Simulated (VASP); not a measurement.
# MgAlF5 (P1) in VASP: single point with r2SCAN

Aim: the single point of MgAlF5 with r2SCAN.

All numbers are computed with VASP 6.6.1; they aren't measurements. Logs are shortened: lines on timing, memory, paths and dates and some standing lists are left out, and cuts for length are marked.

**1. The cell of the first run**

The typed cell holds 7 atoms: a = 3.673 Å, b = 5.198 Å, c = 5.132 Å, α = 88.08°, β = 109.90°, γ = 66.29°.

**2. Single point, r2SCAN**

Contents of POSCAR:

```
MgAlF5
1.0
    0.0845600000     -0.0490190000      3.6712110000
    3.7338460000     -3.0364770000      1.9646950000
    3.6898070000      3.0845760000     -1.7912310000
Mg Al F
1 1 5
Direct
    0.9552560000      0.0231680000      0.9703190000
    0.9764800000      0.5105810000      0.5089760000
    0.0311430000      0.7548790000      0.6872330000
    0.0970850000      0.2518150000      0.2949310000
    0.4821810000      0.4973290000      0.5131390000
    0.6996940000      0.7855800000      0.1836120000
    0.3526080000      0.1916610000      0.8241830000
```

Contents of INCAR.step1:

```
PREC = Accurate ; ENCUT = 920
ISMEAR = -1 ; SIGMA = 0.1
LREAL = False ; LASPH = True
NELM = 120 ; NBANDS = 33
GGA = PE ; ALGO = Normal
EDIFF = 1E-5 ; LWAVE = True
LCHARG = False ; GGA_COMPAT = False
```

Contents of INCAR.step2:

```
PREC = Accurate ; ENCUT = 920
EDIFF = 1E-6 ; ISMEAR = -1
SIGMA = 0.1 ; LREAL = False
LASPH = True ; NELM = 120
ALGO = Normal ; ISIF = 2
LWAVE = False ; LCHARG = False
METAGGA = R2SCAN ; LMIXTAU = True
NBANDS = 33 ; ISTART = 1
GGA_COMPAT = False
```

Contents of KPOINTS:

```
Automatic mesh
0
Gamma
  6 4 4
  0 0.5 0
```

Potentials or basis: VASP PAW PBE potentials, release 64 (Mg_sv, Al, F).

Launch:

```
cat potpaw_PBE.64/Mg_sv/POTCAR potpaw_PBE.64/Al/POTCAR potpaw_PBE.64/F/POTCAR > POTCAR
cp INCAR.step1 INCAR
mpirun -np 1 vasp_std > vasp.out
cp INCAR.step2 INCAR
mpirun -np 1 vasp_std > vasp.out
```

OUTCAR:

```text
PREC = Accurate
   ENCUT = 920
   EDIFF = 1E-6
   ISMEAR = -1
   LREAL = False
   LASPH = True
   NELM = 120
   ISIF = 2
   METAGGA = R2SCAN
   ISTART = 1

 ion  position               nearest neighbor table
   1  0.955  0.023  0.970-   7 1.87   3 2.06
   2  0.976  0.511  0.509-   3 1.63   4 1.78   5 1.82   6 1.84   5 1.85   7 1.93
   3  0.031  0.755  0.687-   2 1.63   1 2.06
   4  0.097  0.252  0.295-   2 1.78
   5  0.482  0.497  0.513-   2 1.82   2 1.85
   6  0.700  0.786  0.184-   2 1.84
   7  0.353  0.192  0.824-   1 1.87   2 1.93

  LATTYP: Found a triclinic cell.
 ALAT       =     7.0110846882
 B/A-ratio  =     1.4314707487
 C/A-ratio  =     2.0458537764
 COS(alpha) =     0.0014905267
 COS(beta)  =     0.4731418704
 COS(gamma) =     0.8778736123

  Lattice vectors:

 A1 = (   0.1250810000,   6.0230150000,   3.5864960000)
 A2 = (   3.8148880000,   9.1075910000,   1.7952650000)
 A3 = ( -10.9038190000,   2.8413210000,   8.8754740000)

Analysis of symmetry for initial positions (statically):
=====================================================================
 Subroutine PRICEL returns:
 Original cell was already a primitive cell.

 Routine SETGRP: Setting up the symmetry group for a
 triclinic supercell.

 Subroutine GETGRP returns: Found  1 space group operations
 (whereof  1 operations were pure point group operations)
 out of a pool of  2 trial point group operations.

The static configuration has the point symmetry C_1 .

Analysis of symmetry for dynamics (positions and initial velocities):
=====================================================================
 Subroutine PRICEL returns:
 Original cell was already a primitive cell.

 Routine SETGRP: Setting up the symmetry group for a
 triclinic supercell.

 Subroutine GETGRP returns: Found  1 space group operations
 (whereof  1 operations were pure point group operations)
 out of a pool of  2 trial point group operations.

The dynamic configuration has the point symmetry C_1 .

 Subroutine INISYM returns: Found  1 space group operations
 (whereof  1 operations are pure point group operations),
 and found     1 'primitive' translations

----------------------------------------------------------------------------------------

                                     Primitive cell

  volume of cell :      82.6791

  direct lattice vectors                    reciprocal lattice vectors
     0.084560000 -0.049019000  3.671211000    -0.007513618  0.168573709  0.274813588
     3.733846000 -3.036477000  1.964695000     0.135902812 -0.165670926 -0.005342369
     3.689807000  3.084576000 -1.791231000     0.133664222  0.163785025 -0.000891822

  length of vectors
     3.672511874  5.198252107  5.132035979     0.322484198  0.214347780  0.211405899

  position of ions in fractional coordinates (direct lattice)
     0.955256000  0.023168000  0.970319000
     0.976480000  0.510581000  0.508976000
     0.031143000  0.754879000  0.687233000
     0.097085000  0.251815000  0.294931000
     0.482181000  0.497329000  0.513139000
     0.699694000  0.785580000  0.183612000
     0.352608000  0.191661000  0.824183000

  ion indices of the primitive-cell ions
   primitive index   ion index
                 1           1
                 2           2
                 3           3
                 4           4
                 5           5
                 6           6
                 7           7

----------------------------------------------------------------------------------------

 KPOINTS: Automatic mesh

Automatic generation of k-mesh.
 Grid dimensions read from file:
 generate k-points for:    6    4    4

 Generating k-lattice:

  Cartesian coordinates                     Fractional coordinates (reciprocal lattice)
    -0.001252270  0.028095618  0.045802265     0.166666667  0.000000000  0.000000000
     0.033975703 -0.041417732 -0.001335592     0.000000000  0.250000000  0.000000000
     0.033416056  0.040946256 -0.000222956     0.000000000  0.000000000  0.250000000

  Length of vectors
     0.053747366  0.053586945  0.052851475

  Shift w.r.t. Gamma in fractional coordinates (k-lattice)
     0.000000000  0.500000000  0.000000000

 Subroutine IBZKPT returns following result:
 ===========================================

 Found     48 irreducible k-points:

 Following reciprocal coordinates:
            Coordinates               Weight
  0.000000  0.125000 -0.000000      2.000000
  0.166667  0.125000  0.000000      2.000000
  0.333333  0.125000 -0.000000      2.000000
  0.500000  0.125000 -0.000000      2.000000
 -0.333333  0.125000  0.000000      2.000000
 -0.166667  0.125000 -0.000000      2.000000
[... 16 lines left out ...]
 -0.333333  0.375000  0.250000      2.000000
 -0.166667  0.375000  0.250000      2.000000
 [... further k-points ...]
   k-points           NKPTS =     48   k-points in BZ     NKDIM =     48   number of bands    NBANDS=     33
   number of dos      NEDOS =    301   number of ions     NIONS =      7
   total plane-waves  NPLWV = 104976
   dimension x,y,z NGX =    36 NGY =   54 NGZ =   54
   dimension x,y,z NGXF=    72 NGYF=  108 NGZF=  108
   ions per type =               1   1   5
   NGX,Y,Z   is equivalent  to a cutoff of  16.30, 17.27, 17.49 a.u.
   NGXF,Y,Z  is equivalent  to a cutoff of  32.59, 34.54, 34.99 a.u.
 SYSTEM =  unknown system
   PREC   = accura    normal or accurate (medium, high low for compatibility)
   ISTART =      1    job   : 0-new  1-cont  2-samecut
   ICHARG =      0    charge: 1-file 2-atom 10-const
   ISPIN  =      1    spin polarized calculation?
   LNONCOLLINEAR =      F non collinear calculations
   LSORBIT =      F    spin-orbit coupling
   LASPH  =      T    aspherical Exc in radial PAW
   ENCUT  =  920.0 eV  67.62 Ry    8.22 a.u.   9.08 12.86 12.69*2*pi/ulx,y,z
   NELM   =    120;   NELMIN=  2; NELMDL=  0     # of ELM steps
   EDIFF  = 0.1E-05   stopping-criterion for ELM
   LREAL  =      F    real-space projection
   EDIFFG = 0.1E-04   stopping-criterion for IOM
   NSW    =      0    number of steps for IOM
   IBRION =     -1    ionic relax: 0-MD 1-quasi-New 2-CG
   NFREE  =      0    steps in history (QN), initial steepest desc. (CG)
   ISIF   =      2    stress and relaxation
   ISYM   =      2    0-nonsym 1-usesym 2-fastsym
   POTIM  = 0.5000    time-step for ionic-motion
   TEBEG  =    0.0;   TEEND  =   0.0 temperature during run
   PSTRESS=    0.0 pullay stress
   NELECT =      48.0000    total number of electrons
   NUPDOWN=      -1.0000    fix difference up-down
   EMIN   =  10.00;   EMAX   =-10.00  energy-range for DOS
   EFERMI =   0.00;   METHOD = LEGACY
   ISMEAR =    -1;   SIGMA  =   0.10  broadening in eV -4-tet -1-fermi 0-gaus
   EFERMI_NEDOS =   21; number of points for ismear=-14 and -15
   IALGO  =     38    algorithm
   IMIX   =      4    mixing-type and parameters
     AMIX     =   0.40;   BMIX     =  1.00
     AMIX_MAG =   1.60;   BMIX_MAG =  1.00
  volume/ion in A,a.u.               =      11.81        79.71
  Fermi-wavevector in a.u.,A,eV,Ry     =   1.365704  2.580807 25.376876  1.865148
  Thomas-Fermi vector in A             =   2.491909
   LORBIT       =      0    0 simple, 1 ext, 2 COOP (PROOUT), +10 PAW based schemes
   METAGGA = R2SCAN    functional components
   LHFCALC =     F    Hartree Fock is set to
   AEXX    =    0.0000 exact exchange contribution
   IVDW    =     0    specifies the selected vdW correction
   LEPSILON=     F    determine dielectric tensor
   LRPA    =     F    only Hartree local field effects (RPA)
 non-spin polarized calculation
  energy-cutoff  :      920.00
  volume of cell :       82.68
 maximum number of plane-waves:      5263
   NGX = 19   NGY = 25   NGZ = 25

 number of electron      48.0000001 magnetization

 Free energy of the ion-electron system (eV)
  ---------------------------------------------------
  ext. energy  EPLUGINS =         0.00000000
  ---------------------------------------------------
  free energy    TOTEN  =       -51.76257081 eV

  energy without entropy =      -51.76257081  energy(sigma->0) =      -51.76257081

 E-fermi :   0.9353     XC(G=0):  -9.8235

 val. band max:       -1.4958153183   @ k =   0.1667   0.1250   0.0000
 cond. band min:       5.5980511938   @ k =   0.0000   0.1250  -0.0000
 fundamental gap:      7.0938665121
 Fermi energy:         0.9352591712

 k-point     1 :       0.0000    0.1250   -0.0000
  band No.  band energies     occupation
      1     -76.5149      2.00000
      2     -41.6864      2.00000
      3     -41.6011      2.00000
      4     -41.5881      2.00000
      5     -24.6254      2.00000
      6     -23.7185      2.00000
[... 25 lines left out ...]
     32      15.3801      0.00000
     33      16.1749      0.00000

 k-point     2 :       0.1667    0.1250    0.0000
  band No.  band energies     occupation
      1     -76.5149      2.00000
      2     -41.6861      2.00000
      3     -41.6017      2.00000
      4     -41.5892      2.00000
      5     -24.5656      2.00000
      6     -23.7026      2.00000
[... 25 lines left out ...]
     32      14.9392      0.00000
     33      15.4030      0.00000

 k-point     3 :       0.3333    0.1250   -0.0000
  band No.  band energies     occupation
      1     -76.5148      2.00000
      2     -41.6856      2.00000
      3     -41.6034      2.00000
      4     -41.5911      2.00000
      5     -24.3716      2.00000
      6     -23.7580      2.00000
[... 25 lines left out ...]
     32      14.6648      0.00000
     33      15.0720      0.00000

 k-point     4 :       0.5000    0.1250   -0.0000
  band No.  band energies     occupation
      1     -76.5148      2.00000
      2     -41.6854      2.00000
      3     -41.6045      2.00000
      4     -41.5918      2.00000
      5     -24.2254      2.00000
      6     -23.7914      2.00000
[... 673 lines left out ...]
     32      14.4584      0.00000
     33      15.2208      0.00000

 k-point    23 :      -0.3333    0.3750    0.2500
  band No.  band energies     occupation
      1     -76.5148      2.00000
      2     -41.6856      2.00000
      3     -41.6034      2.00000
      4     -41.5911      2.00000
      5     -24.3129      2.00000
      6     -23.8080      2.00000
[... 25 lines left out ...]
     32      14.8685      0.00000
     33      15.4763      0.00000

 k-point    24 :      -0.1667    0.3750    0.2500
  band No.  band energies     occupation
      1     -76.5149      2.00000
      2     -41.6861      2.00000
      3     -41.6017      2.00000
      4     -41.5892      2.00000
      5     -24.4615      2.00000
      6     -23.8310      2.00000
[... 25 lines left out ...]
     32      15.6184      0.00000
     33      15.8906      0.00000

 [... further k-points ...]

------------------------ aborting loop because EDIFF is reached ----------------------------------------

  FORCE on cell =-STRESS in cart. coord.  units (eV):
  Direction    XX          YY          ZZ          XY          YZ          ZX
  --------------------------------------------------------------------------------------
  -------------------------------------------------------------------------------------
  Total        2.7987452     -0.1808385     -2.9944820     -0.8249857      0.8597187     -0.8215048
  in kB       54.2348057     -3.5043354    -58.0278450    -15.9867856     16.6598500    -15.9193315
  external PRESSURE =      -2.4324582 kB  Pullay stress =       0.0000000 kB

 VOLUME and BASIS-vectors are now :
 -----------------------------------------------------------------------------
  energy-cutoff  :      920.00
  volume of cell :       82.68
      direct lattice vectors                 reciprocal lattice vectors
     0.084560000 -0.049019000  3.671211000    -0.007513618  0.168573709  0.274813588
     3.733846000 -3.036477000  1.964695000     0.135902812 -0.165670926 -0.005342369
     3.689807000  3.084576000 -1.791231000     0.133664222  0.163785025 -0.000891822

 POSITION                                       TOTAL-FORCE (eV/Angst)
 -----------------------------------------------------------------------------------
      3.74757      2.87585      1.81440         0.287056      1.174183      1.170369
      3.86703     -0.02826      3.67631        -3.348918     -0.180273     -0.154824
      5.35699     -0.17388      0.36645         4.705097      0.125184     -1.199994
      2.03669      0.14035      0.32287        -1.376244     -0.074512     -1.234894
      3.79111      0.04905      1.82814        -0.403455      0.438221      3.326704
      3.66989     -1.85333      3.78326        -0.180397      0.178483     -0.486775
      3.78653      1.94300      0.19475         0.316862     -1.661287     -1.420586
 -----------------------------------------------------------------------------------
    total drift:                                0.008535      0.000953      0.025892

  FREE ENERGIE OF THE ION-ELECTRON SYSTEM (eV)
  ---------------------------------------------------
  free  energy   TOTEN  =       -51.7625708136 eV

  energy  without entropy=      -51.7625708136  energy(sigma->0) =      -51.76257081
```

It took 7.9 min on 1 thread of Intel Xeon 6975P-C (Granite Rapids), shared host; peak memory 0.51 GiB.

Results:

- Free energy: -51.7626 eV
- Pressure: -0.2 GPa
- Largest force: 4.857 eV/Å
- Band gap on the k mesh: 7.09 eV (least direct gap 7.13 eV)

Forces in eV/Å, atoms in the order of the input:
```
Mg   0.287  1.174  1.170
Al  -3.349 -0.180 -0.155
F    4.705  0.125 -1.200
F   -1.376 -0.075 -1.235
F   -0.403  0.438  3.327
F   -0.180  0.178 -0.487
F    0.317 -1.661 -1.421
```

Levels at points of the mesh, in eV from the valence-band top:
```tsv
k point	band 21	band 22	band 23	band 24	band 25	band 26	band 27	band 28
(0.00, 0.12, 0.00)	-0.86	-0.63	-0.57	-0.03	7.09	11.61	13.03	13.47
```

Caveat: the stress differs along the axes, from -6 to 5 GPa; the PAW data sets were made with another functional, which shifts forces and pressure a little; a shifted mesh leaves out Γ, where band edges can lie.
